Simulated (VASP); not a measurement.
Runs of VASP 6.6.1 on PbAu3. The structure is that of space group Fm-3m (No. 225), or close to it. The cells are those of the table. 

```csv
task,cell,cutoff (eV),gap on the mesh (eV),pressure (GPa)
relaxation of cell and atoms,"relaxed to 10 GPa from a = 4.924 Å, angles 60.0°, 4 atoms",600,none,10.1
single point,"a = 4.583 Å, angles 60.0°, 4 atoms",520,none,20.4
single point,"a = 4.765 Å, angles 60.0°, 4 atoms",520,none,(a)
relaxation of cell and atoms,"relaxed to 20 GPa from a = 4.924 Å, angles 60.0°, 4 atoms",600,none,20.0
single point,"a = 4.473 Å, angles 60.0°, 4 atoms",520,none,40.6
single point,"a = 4.662 Å, angles 60.0°, 4 atoms",520,none,(b)
relaxation of cell and atoms,"relaxed to 30 GPa from a = 4.924 Å, angles 60.0°, 4 atoms",600,none,30.0
single point,"a = 4.523 Å, angles 60.0°, 4 atoms",520,none,30.5
relaxation of cell and atoms,"relaxed from a = 4.924 Å, angles 60.0°, 4 atoms",600,none,0.0
relaxation of cell and atoms,"relaxed to 40 GPa from a = 4.924 Å, angles 60.0°, 4 atoms",600,none,40.0
```

Alike in all rows: level LDA; potentials or basis VASP PAW LDA potentials, release 64 (Pb_d, Au); no spin polarisation; k mesh 6 × 6 × 6; smearing methfessel-paxton 0.1 eV.

Q: Fill in the values left out.

A: (a) 0.3; (b) 10.3.

Caveats: spin-orbit coupling is left out, which moves the levels of the heavy elements; the cell is relaxed towards a set pressure, so the run minimises the enthalpy, not the energy (at least some runs); the cell stands under pressure (at least some runs).

A k mesh can miss the band edges, and the runs leave out spin-orbit coupling on Au, Pb.

A gap of «none» marks levels without a gap at the run's occupations.

Wall time of the runs with 4 atoms in the input: LDA single point (5 runs), 55 to 71 s each; LDA cell relaxation (5 runs), 3.2 to 8.4 min each. They ran on one MPI rank of virtual AMD Turin. Launch command: `mpirun -np 1 vasp_std > vasp.out`. The times give a sense of scale, and aren't a controlled comparison. The hosts were shared, so the times are rough.
